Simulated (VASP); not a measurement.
# AlZn17O18 (a cell with a defect) in VASP: a series of runs, part 2 of 2

VASP 6.6.1. The steps go on from the part before.

### 3 Single point, PBE, collinear spin

The input, INCAR:

```
SYSTEM = AlZn17O18
PREC     = Accurate       ! precision mode
ENCUT    = 520            ! plane-wave cutoff, eV
EDIFF    = 1E-6           ! SCF threshold, eV
ISMEAR   = 0              ! smearing method
SIGMA    = 0.02           ! smearing width, eV
LREAL    = Auto         
LASPH    = .True.         ! aspherical terms in the spheres
NELM     = 150            ! most SCF steps
ALGO     = Normal         ! electronic algorithm
ISIF     = 2              ! what is computed and relaxed
LWAVE    = .False.        ! write WAVECAR
LCHARG   = .False.        ! write CHGCAR
ISPIN    = 2              ! spin polarisation
MAGMOM   = 0.2 0 0 0 0 0 0 0 0 0 0 0 0 0 0 0 0 0 0.2 0 0 0 0 0 0 0 0 0.2 0 0.2 0 0 0.2 0 0 0 ! initial moments
LORBIT   = 11             ! projections on sites
GGA      = PE             ! functional
NBANDS   = 186            ! bands
LUSENCCL = .False.
```

The input, KPOINTS:

```
Automatic mesh
0
Gamma
  2 2 2
  0.5 0.5 0.5
```

The input, POSCAR:

```
AlZn17O18
1.0
   -0.0000000001     -5.6800656690     -5.2931776513
   -4.9190811645      2.8400328345     -5.2931776513
    4.9190811645      2.8400328344     -5.2931776513
Al Zn O
1 17 18
Direct
    0.3885669763      0.0552336429      0.0552336429
    0.0537734092      0.3884805331      0.0557680990
    0.3891014324      0.7204400758      0.3884805331
    0.3891014324      0.3884805331      0.7204400758
    0.0537734092      0.0557680990      0.3884805331
    0.7218138665      0.7204400758      0.0557680990
    0.7227029618      0.3893696285      0.3893696285
    0.0539912656      0.7206579322      0.7206579322
    0.7218138665      0.0557680990      0.7204400758
    0.4451884077      0.4432926506      0.1118550743
    0.1113567360      0.7780234026      0.1123271536
    0.4451884077      0.1118550743      0.4432926506
    0.4456604869      0.7780234026      0.7780234026
    0.1105982426      0.4441464126      0.4441464126
    0.7766259839      0.1118550743      0.1118550743
    0.7774797459      0.7772649093      0.4441464126
    0.1113567360      0.1123271536      0.7780234026
    0.7774797459      0.4441464126      0.7772649093
    0.2743048740      0.9409715407      0.9409715407
    0.9285767727      0.2608275006      0.9296591638
    0.2629924971      0.5952434394      0.2608275006
    0.2629924971      0.2608275006      0.5952434394
    0.9285767727      0.9296591638      0.2608275006
    0.5941608339      0.5952434394      0.9296591638
    0.5957216579      0.2623883246      0.2623883246
    0.9285540925      0.5952207592      0.5952207592
    0.5941608339      0.9296591638      0.5952434394
    0.3240936852      0.2936597934      0.9907603519
    0.9861602252      0.6528268918      0.9847869936
    0.3240936852      0.9907603519      0.2936597934
    0.3181203269      0.6528268918      0.6528268918
    0.9856100468      0.3173140340      0.3173140340
    0.6269931267      0.9907603519      0.9907603519
    0.6506473673      0.6522767135      0.3173140340
    0.9861602252      0.9847869936      0.6528268918
    0.6506473673      0.3173140340      0.6522767135
```

Potentials or basis: VASP PAW PBE potentials, release 64 (Al, Zn, O).

Run with:

```console
cat potpaw_PBE.64/Al/POTCAR potpaw_PBE.64/Zn/POTCAR potpaw_PBE.64/O/POTCAR > POTCAR
mpirun -np 1 vasp_std > vasp.out
```

OUTCAR:

```text
SYSTEM = AlZn17O18
   PREC = Accurate
   ENCUT = 520
   EDIFF = 1E-6
   ISMEAR = 0
   LREAL = Auto
   LASPH = .True.
   NELM = 150
   ISIF = 2
   ISPIN = 2
   LORBIT = 11
   GGA = PE

 ion  position               nearest neighbor table
   1  0.389  0.055  0.055-  19 1.81  33 1.82  30 1.82  28 1.82
   2  0.054  0.388  0.056-  32 1.99  20 2.01  29 2.01  28 2.08
   3  0.389  0.720  0.388-  34 1.99  21 2.01  31 2.01  30 2.08
   4  0.389  0.388  0.720-  36 1.99  22 2.01  31 2.01  28 2.08
   5  0.054  0.056  0.388-  32 1.99  23 2.01  35 2.01  30 2.08
   6  0.722  0.720  0.056-  34 1.99  24 2.01  29 2.01  33 2.08
[... 28 lines left out ...]
  35  0.986  0.985  0.653-  17 2.00   8 2.00   5 2.01   9 2.01
  36  0.651  0.317  0.652-   4 1.99   9 1.99   7 2.00  18 2.00

  LATTYP: Found a trigonal (rhomboedric) cell.
 ALAT       =     7.7640759690
 COS(alpha) =     0.1971795618

  Lattice vectors:

 A1 = (  -0.0000000001,  -5.6800656690,  -5.2931776513)
 A2 = (  -4.9190811645,   2.8400328345,  -5.2931776513)
 A3 = (   4.9190811645,   2.8400328344,  -5.2931776513)

Analysis of symmetry for initial positions (statically):
=====================================================================
 Subroutine PRICEL returns:
 Original cell was already a primitive cell.

 Routine SETGRP: Setting up the symmetry group for a
 trigonal (rhombohedral) supercell.

 Subroutine GETGRP returns: Found  6 space group operations
 (whereof  2 operations were pure point group operations)
 out of a pool of 12 trial point group operations.

The static configuration has the point symmetry C_1h.
 The point group associated with its full space group is C_3v.

Analysis of symmetry for dynamics (positions and initial velocities):
=====================================================================
 Subroutine PRICEL returns:
 Original cell was already a primitive cell.

 Routine SETGRP: Setting up the symmetry group for a
 trigonal (rhombohedral) supercell.

 Subroutine GETGRP returns: Found  6 space group operations
 (whereof  2 operations were pure point group operations)
 out of a pool of 12 trial point group operations.

The dynamic configuration has the point symmetry C_1h.
 The point group associated with its full space group is C_3v.

Analysis of structural, dynamic, and magnetic symmetry:
=====================================================================
 Subroutine PRICEL returns:
 Original cell was already a primitive cell.

 Routine SETGRP: Setting up the symmetry group for a
 trigonal (rhombohedral) supercell.

 Subroutine GETGRP returns: Found  6 space group operations
 (whereof  2 operations were pure point group operations)
 out of a pool of 12 trial point group operations.

The overall configuration has the point symmetry C_1h.
 The point group associated with its full space group is C_3v.

 Subroutine INISYM returns: Found  6 space group operations
 (whereof  2 operations are pure point group operations),
 and found     1 'primitive' translations

----------------------------------------------------------------------------------------

                                     Primitive cell

  volume of cell :     443.6853

  direct lattice vectors                    reciprocal lattice vectors
    -0.000000000 -5.680065669 -5.293177651    -0.000000000 -0.117369535 -0.062974144
[... 144 lines left out ...]
   EMIN   =  10.00;   EMAX   =-10.00  energy-range for DOS
   EFERMI =   0.00;   METHOD = LEGACY
   ISMEAR =     0;   SIGMA  =   0.02  broadening in eV -4-tet -1-fermi 0-gaus
   EFERMI_NEDOS =   21; number of points for ismear=-14 and -15
   IALGO  =     38    algorithm
   IMIX   =      4    mixing-type and parameters
     AMIX     =   0.40;   BMIX     =  1.00
     AMIX_MAG =   1.60;   BMIX_MAG =  1.00
  volume/ion in A,a.u.               =      12.32        83.17
  Fermi-wavevector in a.u.,A,eV,Ry     =   1.460450  2.759850 29.020055  2.132914
  Thomas-Fermi vector in A             =   2.576898
   LORBIT       =     11    0 simple, 1 ext, 2 COOP (PROOUT), +10 PAW based schemes
   GGA     = PE    functional components
   LHFCALC =     F    Hartree Fock is set to
   AEXX    =    0.0000 exact exchange contribution
   IVDW    =     0    specifies the selected vdW correction
   LEPSILON=     F    determine dielectric tensor
   LRPA    =     F    only Hartree local field effects (RPA)
 spin polarized calculation
 Gauss-broadening in eV      SIGMA  =   0.02
  energy-cutoff  :      520.00
  volume of cell :      443.69
 maximum number of plane-waves:     11981
 NGX is ok and might be reduce to    60

 number of electron     314.9999810 magnetization       0.4796006

 Free energy of the ion-electron system (eV)
  ---------------------------------------------------
  ext. energy  EPLUGINS =         0.00000000
  ---------------------------------------------------
  free energy    TOTEN  =      -166.23699514 eV

  energy without entropy =     -166.23271003  energy(sigma->0) =     -166.23485258

 E-fermi :   3.2567     XC(G=0): -10.7078

 val. band max:        3.2511329021   @ k =  -0.2500   0.2500   0.2500
 cond. band min:       3.2879353108   @ k =  -0.2500   0.2500   0.2500
 fundamental gap:      0.0368024087
 Fermi energy:         3.2566995236

 spin component 1

 k-point     1 :       0.2500    0.2500    0.2500
  band No.  band energies     occupation
      1     -16.9470      1.00000
      2     -16.4994      1.00000
      3     -16.4191      1.00000
      4     -16.4191      1.00000
      5     -16.3254      1.00000
      6     -16.1794      1.00000
[... 333 lines left out ...]
    168       7.0298      0.00000
    169       7.2861      0.00000
 Fermi energy:         3.2566995236

 spin component 2

 k-point     1 :       0.2500    0.2500    0.2500
  band No.  band energies     occupation
      1     -16.9309      1.00000
      2     -16.4822      1.00000
      3     -16.4029      1.00000
      4     -16.4029      1.00000
      5     -16.3086      1.00000
      6     -16.1614      1.00000
[... 333 lines left out ...]
    168       7.0601      0.00000
    169       7.3246      0.00000
 [bands above 169 left out]

------------------------ aborting loop because EDIFF is reached ----------------------------------------

  FORCE on cell =-STRESS in cart. coord.  units (eV):
  Direction    XX          YY          ZZ          XY          YZ          ZX
  --------------------------------------------------------------------------------------
  -------------------------------------------------------------------------------------
  Total        1.3996142      1.3996142      2.4689015      0.0000000      0.0000000      0.0000000
  in kB        5.0541003      5.0541003      8.9153679      0.0000000      0.0000000      0.0000000
  external PRESSURE =       6.3411895 kB  Pullay stress =       0.0000000 kB

 VOLUME and BASIS-vectors are now :
 -----------------------------------------------------------------------------
  energy-cutoff  :      520.00
  volume of cell :      443.69
      direct lattice vectors                 reciprocal lattice vectors
    -0.000000000 -5.680065669 -5.293177651    -0.000000000 -0.117369535 -0.062974144
    -4.919081164  2.840032835 -5.293177651    -0.101644999  0.058684768 -0.062974144
     4.919081164  2.840032834 -5.293177651     0.101644999  0.058684768 -0.062974144

 POSITION                                       TOTAL-FORCE (eV/Angst)
 -----------------------------------------------------------------------------------
     -0.00000     -1.89336     -2.64148        -0.000000     -0.000000     -0.016295
     -1.63664      0.95624     -2.63612        -0.007070     -0.015014     -0.011050
     -1.63294      0.93925     -7.92930        -0.009467      0.013630     -0.011050
      1.63294      0.93925     -7.92930         0.009467      0.013630     -0.011050
      1.63664      0.95624     -2.63612         0.007070     -0.015014     -0.011050
     -3.26958     -1.89549     -7.92930        -0.016538      0.001384     -0.011050
[... 28 lines left out ...]
     -1.63294     -0.95058    -13.88810        -0.003647      0.002105      0.003666
      1.64771     -0.94205     -8.57621        -0.007317     -0.004224     -0.001875
 -----------------------------------------------------------------------------------
    total drift:                               -0.000006     -0.000014      0.040689

  FREE ENERGIE OF THE ION-ELECTRON SYSTEM (eV)
  ---------------------------------------------------
  free  energy   TOTEN  =      -166.2369951401 eV

  energy  without entropy=     -166.2327100287  energy(sigma->0) =     -166.23485258

 total charge

# of ion       s       p       d       tot
------------------------------------------
    1        0.350   0.409   0.000   0.759
    2        0.451   0.435   9.882  10.767
    3        0.451   0.435   9.882  10.767
    4        0.451   0.435   9.882  10.767
    5        0.451   0.435   9.882  10.767
    6        0.451   0.435   9.882  10.767
[... 28 lines left out ...]
   35        1.557   3.426   0.000   4.983
   36        1.556   3.437   0.000   4.992
--------------------------------------------------
tot         36.048  69.932 168.049 274.029

 magnetization (x)

# of ion       s       p       d       tot
------------------------------------------
    1        0.002   0.000   0.000   0.002
    2        0.006   0.001  -0.000   0.007
    3        0.006   0.001  -0.000   0.007
    4        0.006   0.001  -0.000   0.007
    5        0.006   0.001  -0.000   0.007
    6        0.006   0.001  -0.000   0.007
[... 28 lines left out ...]
   35        0.004   0.006   0.000   0.010
   36        0.003   0.007   0.000   0.010
--------------------------------------------------
tot          0.153   0.124  -0.002   0.275
```

Run time: 3.1 min. Hardware: 1 × NVIDIA H100 80GB with 1 thread of AMD EPYC 7R13 (Zen 3), shared host; peak memory 1.6 GiB.

What came out:

```yaml
Free_energy: -166.2370 eV
Pressure: 0.6 GPa
Largest_force: 0.047 eV/Å
Net_moment: 0.48 μB per cell
Valence_electrons_inside_the_program's_atomic_spheres: Al 0.76; Zn 10.77, 10.79, 10.80, 10.78 (each value once); O 5.04, 4.99, 5.00, 5.03, 4.98 (each value once)
```

Forces on the atoms (eV/Å):
```
Al   0.000  0.000 -0.016
Zn  -0.007 -0.015 -0.011
Zn  -0.009  0.014 -0.011
Zn   0.009  0.014 -0.011
Zn   0.007 -0.015 -0.011
Zn  -0.017  0.001 -0.011
Zn   0.000  0.000  0.008
Zn   0.000  0.000  0.002
Zn   0.017  0.001 -0.011
Zn  -0.003  0.002  0.025
Zn  -0.023 -0.013 -0.001
Zn   0.003  0.002  0.025
Zn   0.000  0.026 -0.001
Zn   0.000  0.000 -0.003
Zn   0.000 -0.003  0.025
Zn   0.000  0.000 -0.003
Zn   0.023 -0.013 -0.001
Zn   0.000  0.000 -0.003
O    0.000  0.000 -0.040
O   -0.005  0.006  0.002
O    0.008  0.001  0.002
O   -0.008  0.001  0.002
O    0.005  0.006  0.002
O    0.003 -0.007  0.002
O    0.000  0.000 -0.012
O    0.000  0.000  0.006
O   -0.003 -0.007  0.002
O    0.039 -0.023  0.013
O    0.004  0.002  0.004
O   -0.039 -0.023  0.013
O    0.000 -0.004  0.004
O    0.000  0.008 -0.002
O    0.000  0.046  0.013
O    0.007 -0.004 -0.002
O   -0.004  0.002  0.004
O   -0.007 -0.004 -0.002
```

Stress tensor (GPa, compression positive):
```
0.51 0.00 0.00
0.00 0.51 0.00
0.00 0.00 0.89
```

Caveat: the k points lie up to 0.42 Å⁻¹ apart.

### 4 Relaxation of the atoms, PBE

The input, INCAR:

```
SYSTEM = AlZn17O18
PREC = Accurate ; ENCUT = 520
EDIFF = 1E-6 ; ISMEAR = 0
SIGMA = 0.02 ; LREAL = Auto
LASPH = .TRUE. ; NELM = 100
ALGO = Normal ; ISIF = 2
LWAVE = .FALSE. ; LCHARG = .FALSE.
GGA = PE ; IBRION = 2
NSW = 60 ; EDIFFG = -0.03
NELECT = 314.0 ; LUSENCCL = .FALSE.
```

KPOINTS is that of step 3.

POSCAR is that of step 3.

Run with:

```console
cat potpaw_PBE.64/Al/POTCAR potpaw_PBE.64/Zn/POTCAR potpaw_PBE.64/O/POTCAR > POTCAR
mpirun -np 1 vasp_std > vasp.out
```

Wall time 2.4 min (1 × NVIDIA H100 80GB with 1 thread of AMD EPYC 7R13 (Zen 3), shared host); peak memory 1.5 GiB.

It converged, with:

| Quantity | Value |
| --- | --- |
| Free energy | -169.3137 eV |
| Energy gained by relaxing | 0.0 meV/atom |
| Ionic steps | 2 |
| Largest force after relaxing | 0.023 eV/Å |

Forces on the atoms (eV/Å):
```
Al   0.000  0.000  0.008
Zn   0.002  0.008 -0.003
Zn   0.006 -0.005 -0.003
Zn  -0.006 -0.005 -0.003
Zn  -0.002  0.008 -0.003
Zn   0.008 -0.003 -0.003
Zn   0.000  0.000  0.002
Zn   0.000  0.000  0.002
Zn  -0.008 -0.003 -0.003
Zn  -0.003  0.002 -0.005
Zn  -0.004 -0.002 -0.002
Zn   0.003  0.002 -0.005
Zn   0.000  0.004 -0.002
Zn   0.000  0.006 -0.004
Zn   0.000 -0.004 -0.005
Zn   0.005 -0.003 -0.004
Zn   0.004 -0.002 -0.002
Zn  -0.005 -0.003 -0.004
O    0.000  0.000 -0.023
O    0.003  0.003  0.002
O    0.002 -0.004  0.002
O   -0.002 -0.004  0.002
O   -0.003  0.003  0.002
O    0.004  0.000  0.002
O    0.000  0.000  0.004
O    0.000  0.000  0.006
O   -0.004  0.000  0.002
O    0.002 -0.001  0.006
O    0.005  0.003  0.006
O   -0.002 -0.001  0.006
O    0.000 -0.006  0.006
O    0.000  0.008  0.001
O    0.000  0.003  0.006
O    0.007 -0.004  0.001
O   -0.005  0.003  0.006
O   -0.007 -0.004  0.001
```

The path:
```tsv
step	energy change (eV)	largest force (eV/Å)	pressure (GPa)
1	0.0000	0.0604	-3.14
2	-0.0006	0.0233	-3.12
```

Final structure:
```
Al Zn O
1.0
     0.00000   -5.68007   -5.29318
    -4.91908    2.84003   -5.29318
     4.91908    2.84003   -5.29318
Al Zn O
1 17 18
Cartesian
  0.0000 -1.8934 -2.6429
  -1.6352 0.9560 -2.6364
  -1.6339 0.9381 -7.9296
  1.6339 0.9381 -7.9296
  1.6352 0.9560 -2.6364
  -3.2691 -1.8941 -7.9296
  0.0000 -1.8934 -7.9468
  0.0000 3.7867 -7.9139
  3.2691 -1.8941 -7.9296
  -1.6294 -0.9526 -5.2950
  -3.2750 1.8959 -5.3038
  1.6294 -0.9526 -5.2950
  0.0000 1.8883 -10.5970
  0.0000 1.8946 -5.2869
  0.0000 -3.7748 -5.2950
  -1.6386 -0.9473 -10.5801
  3.2750 1.8959 -5.3038
  1.6386 -0.9473 -10.5801
  0.0000 3.7867 -11.4105
  3.2897 -1.8937 -11.2164
  -1.6452 0.9379 -5.9233
  1.6452 0.9379 -5.9233
  -3.2897 -1.8937 -11.2164
  1.6446 0.9558 -11.2164
  0.0000 -1.8934 -5.9308
  0.0000 -1.8934 -11.2176
  -1.6446 0.9558 -11.2164
  3.4268 1.8083 -8.5141
  1.6325 -0.9508 -13.8873
  -3.4268 1.8083 -8.5141
  0.0000 1.9017 -8.5941
  0.0000 -3.7960 -8.5761
  0.0000 2.0635 -13.8073
  -1.6478 -0.9420 -8.5761
  -1.6325 -0.9508 -13.8873
  1.6478 -0.9420 -8.5761
```

Levels at points of the mesh, in eV from the Fermi level:
| k point | band 153 | band 154 | band 155 | band 156 | band 157 | band 158 | band 159 | band 160 | band 161 | band 162 |
| --- | --- | --- | --- | --- | --- | --- | --- | --- | --- | --- |
| (0.25, 0.25, 0.25) | -0.57 | -0.57 | -0.56 | -0.13 | -0.13 | 1.87 | 4.13 | 4.13 | 4.22 | 4.61 |

Caveat: the cell carries a net charge on a neutralising background, which shifts energy and pressure; the cell is charged against a uniform background, so pressure and absolute levels hang on convention.
